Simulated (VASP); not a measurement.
Input of a VASP 6.6.1 run:

File INCAR:

```
PREC = Accurate
ENCUT = 400
EDIFF = 1E-6
ISMEAR = 0
SIGMA = 0.03
LREAL = F
LASPH = T
NELM = 120
ALGO = Normal
ISIF = 2
LWAVE = F
LCHARG = F
LDIPOL = T
IDIPOL = 3
DIPOL = 0.5 0.5 0.289
GGA = PS
IVDW = 13
NBANDS = 12
GGA_COMPAT = F
NELMDL = -8
```

KPOINTS

```
regular mesh
0
Gamma
  12 12 1
```

The input POSCAR:

```
As
1.0
    3.5256610692      0.0000000000      0.0000000000
   -1.7628305346      3.0533120510      0.0000000000
    0.0000000000      0.0000000000     26.6000000028
As
2
Direct
    0.3333333333      0.6666666667      0.2632802961
    0.6666666667      0.3333333333      0.3156670723
```

Potentials or basis: VASP PAW PBE potentials, release 64 (As).

Launch:

```bash
$ cat potpaw_PBE.64/As/POTCAR > POTCAR
$ mpirun -np 1 vasp_std > vasp.out
```

Problem. What does it give for the dispersion energy per atom?

Solution. -0.119 eV.

Problem. Predict the largest force.

Solution. 0.119 eV/Å.

Forces on the atoms (eV/Å):
```
As   0.000  0.000 -0.119
As   0.000  0.000  0.119
```

Caveat: the PAW data sets were made with another functional, which shifts forces and pressure a little.

The PBEsol+D4 single point behind this (2 atoms in its input) took 34 s (wall time) on one MPI rank of Intel Xeon 8481C. The host was shared with other jobs, which can slow a run.
